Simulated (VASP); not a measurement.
Set up this calculation in VASP 6.6.1, as the native input.

| Item | Value |
| --- | --- |
| Task | single point |
| Functional | BLYP |
| Potentials or basis | VASP PAW PBE potentials, release 64 (Se) |
| Cutoff | 520 eV |
| k mesh | 6 × 6 × 6 |
| Occupations | fermi-dirac, width 0.05 eV |
| Spin | no spin polarisation |
| Dipole correction | no |
| Further INCAR settings | ALGO = Normal; EDIFF = 1e-06; NBANDS = 16 |

The structure of Se lies in POSCAR:

```
Se
1.0
    5.5694692856      0.0000000000      0.0000000000
   -2.7847346429      4.8233018869      0.0000000000
    0.0000000000      0.0000000000      5.0698645997
Se
3
Direct
    0.1771350053      0.0000000000      0.3333333333
    0.0000000000      0.1771350053      0.6666666667
    0.8228649947      0.8228649947      0.0000000000
```

These files were run (other wordings do the same):

INCAR

```
SYSTEM = Se
AGGAC = 1.0 ; AGGAX = 1.0
ALDAC = 0.0 ; ALDAX = 1.0
ALGO = Normal ; EDIFF = 1E-6
ENCUT = 520 ; GGA = B5
ISIF = 2 ; ISMEAR = -1
LASPH = .True. ; LCHARG = .False.
LREAL = .False. ; LWAVE = .False.
NBANDS = 16 ; NELM = 80
PREC = Accurate ; SIGMA = 0.05
```

KPOINTS

```
k-points
0
Gamma
  6 6 6
  0 0 0
```

Potentials or basis: VASP PAW PBE potentials, release 64 (Se).

Launch:

```bash
$ cat potpaw_PBE.64/Se/POTCAR > POTCAR
$ mpirun -np 1 vasp_std > vasp.out
```

Results of the run:

```json
{"Pressure": "0.1 GPa", "Largest force": "0.042 eV/Å", "Band gap on the k mesh": "1.57 eV (least direct gap 1.67 eV)"}
```

Caveat: the PAW data sets were made with another functional, which shifts forces and pressure a little; this functional lacks dispersion, which binds layers or chains, so the pressure and a relaxed spacing across them are unreliable.

Run time: 42 s on 1 thread of Intel Xeon 8481C, on a shared host, peak memory 0.26 GiB.
